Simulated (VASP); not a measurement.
Write the native input for VASP 6.6.1 that does the following.

- Task: single point
- Functional: PBE
- Potentials or basis: VASP PAW PBE potentials, release 64 (Al, Ga_d, Sb)
- Cutoff: 500 eV
- k mesh: 3 × 3 × 3
- Occupations: gaussian, width 0.2 eV
- Spin: no spin polarisation
- Dipole correction: no
- Further INCAR settings: ALGO = Normal; EDIFF = 1e-06; NBANDS = 35

The structure of AlGa3Sb2 lies in POSCAR:

```
AlGa3Sb2
1.0
    2.6873972118      1.5515695037      5.6114296612
   -2.6873972118      1.5515695037      5.6114296612
    0.0000000000     -3.1031390073      5.6114296612
Al Ga Sb
1 3 2
Direct
    0.5000000000      0.5000000000      0.5000000000
    0.6600950200      0.6600950200      0.6600950200
    0.3399049800      0.3399049800      0.3399049800
    0.0000000000      0.0000000000      0.0000000000
    0.8282518672      0.8282518672      0.8282518672
    0.1717481328      0.1717481328      0.1717481328
```

The cell was generated, and may not be a known phase.

The input as run:

INCAR

```
ALGO = Normal
EDIFF = 1E-6
ENCUT = 500
GGA = PE
GGA_COMPAT = F
ISIF = 2
ISMEAR = 0
LASPH = T
LCHARG = F
LREAL = F
LWAVE = F
NBANDS = 35
NELM = 120
PREC = Accurate
SIGMA = 0.2
```

KPOINTS

```
k-points
0
Gamma
  3 3 3
```

Potentials or basis: VASP PAW PBE potentials, release 64 (Al, Ga_d, Sb).

Run with:

```console
$ cat potpaw_PBE.64/Al/POTCAR potpaw_PBE.64/Ga_d/POTCAR potpaw_PBE.64/Sb/POTCAR > POTCAR
$ mpirun -np 1 vasp_std > vasp.out
```

Results of the run:

```yaml
Pressure: 0.2 GPa
Largest_force: 0.016 eV/Å
Band_gap_on_the_k_mesh: zero (bands 26 and 27 overlap by 0.58 eV)
```

Caveat: the k points lie up to 0.47 Å⁻¹ apart, too coarse for converged energies and pressures of a metal; semilocal functionals underestimate gaps, and a narrow one can read as zero; spin-orbit coupling is left out, which moves the levels of the heavy elements.

It took 39 s on 1 thread of Intel(R) Xeon(R) Processor (Emerald Rapids) (shared host), peak memory 0.32 GiB.
